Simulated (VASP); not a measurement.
Input of a VASP 6.6.1 run:

The input INCAR:

```
  PREC = Accurate
  ENCUT = 500
  EDIFF = 1E-6
  ISMEAR = 0
  SIGMA = 0.1
  LREAL = F
  LASPH = T
  NELM = 120
  ALGO = Normal
  ISIF = 2
  LWAVE = F
  LCHARG = F
  GGA = PE
  NBANDS = 18
  GGA_COMPAT = F
```

File KPOINTS:

```
Automatic mesh
0
Gamma
  4 4 4
```

File POSCAR:

```
GaH6
1.0
   -3.1777911900      3.1777911900      3.1777911900
    3.1777911900     -3.1777911900      3.1777911900
    3.1777911900      3.1777911900     -3.1777911900
Ga H
1 6
Direct
    0.0000000000      0.0000000000      0.0000000000
    0.5000000000      0.2500000000      0.7500000000
    0.5000000000      0.7500000000      0.2500000000
    0.7500000000      0.5000000000      0.2500000000
    0.2500000000      0.5000000000      0.7500000000
    0.2500000000      0.7500000000      0.5000000000
    0.7500000000      0.2500000000      0.5000000000
```

Potentials or basis: VASP PAW PBE potentials, release 64 (Ga_d, H).

Launch:

```bash
$ cat potpaw_PBE.64/Ga_d/POTCAR potpaw_PBE.64/H/POTCAR > POTCAR
$ mpirun -np 1 vasp_std > vasp.out
```

(1) Predict the pressure.

(2) Predict the band gap on the k mesh.

Answers

(1) -8.4 GPa.

(2) zero (an odd number of electrons rules out a gap without spin polarisation).

Caveat: the cell stands under tension; the nearest neighbours stand farther apart than a usual bond; an odd number of electrons without spin polarisation forces a metal; a magnetic or distorted state may lie lower.

Timing: the PBE single point behind this (7 atoms in its input) needed 22 s of wall time on one MPI rank of Intel Xeon 8481C. The host was shared with other jobs, which can slow a run.
